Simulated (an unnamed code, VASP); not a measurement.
## Si2BiTe5: VASP beside the unnamed code

```xyz
8
Lattice="-3.7337 3.7337 4.9847 3.7337 -3.7337 4.9847 3.7337 3.7337 -4.9847" Properties=species:S:1:pos:R:3 pbc="T T T"
Si    0.0000    3.7337    0.0000
Si    3.7337    0.0000    0.0000
Bi    0.0000    0.0000    0.0000
Te    1.8668    1.8668    2.4924
Te    1.8668    1.8668   -2.4924
Te   -1.8668    1.8668    2.4924
Te    1.8668   -1.8668    2.4924
Te    0.0000    0.0000    4.9847
```

Alike in both runs: task relaxation of cell and atoms; functional PBE; k mesh 3 × 3 × 3; occupations gaussian, width 0.2 eV; no spin polarisation.

|  | VASP | unnamed code |
| --- | --- | --- |
| version | VASP 6.6.1 | unnamed code |
| potentials or method | VASP PAW PBE potentials, release 64 (Si, Bi_d, Te) | scalar-relativistic, plane waves, PAW |
| plane-wave cutoff (eV) | 500 | 420 |
| valence electrons in the cell | 53 | 103 |

|  | VASP | unnamed code | unnamed code less VASP |
| --- | --- | --- | --- |
| gap on the k mesh at the Fermi level, each at its own relaxed structure (eV) | none | none | - |
| relaxed volume (Å³/atom) | 26.22 | 26.09 | -0.126 |
| relaxed length of the cell vector where the two differ most in proportion (Å) | 6.483 | 6.473 | -0.0100 |

A gap of «none» marks a metal or a gap that the smearing closes. VASP's potentials hold 53 valence electrons a cell and the unnamed code's 103, so a difference there can come from the potentials and not from the codes.

The k mesh is coarse, so the values compare programs but aren't converged. Spin-orbit coupling is off throughout. Noted on VASP's run: the volume moved by over 15 %.

Cost of the runs:

- unnamed code: 116 s of wall time on 1 thread of an Intel Xeon at 2.5 GHz (Skylake/Cascade Lake), started by `dft run input.yaml --threads 1 --pin off --max-ram 2560MiB --backend cpu --events-out ev --progress --plain --runs-dir out`.

Each time is that of a single run on a shared host, so it is rough. The unnamed code's time covers its whole relaxation, of 8 steps. The unnamed code was a development build.
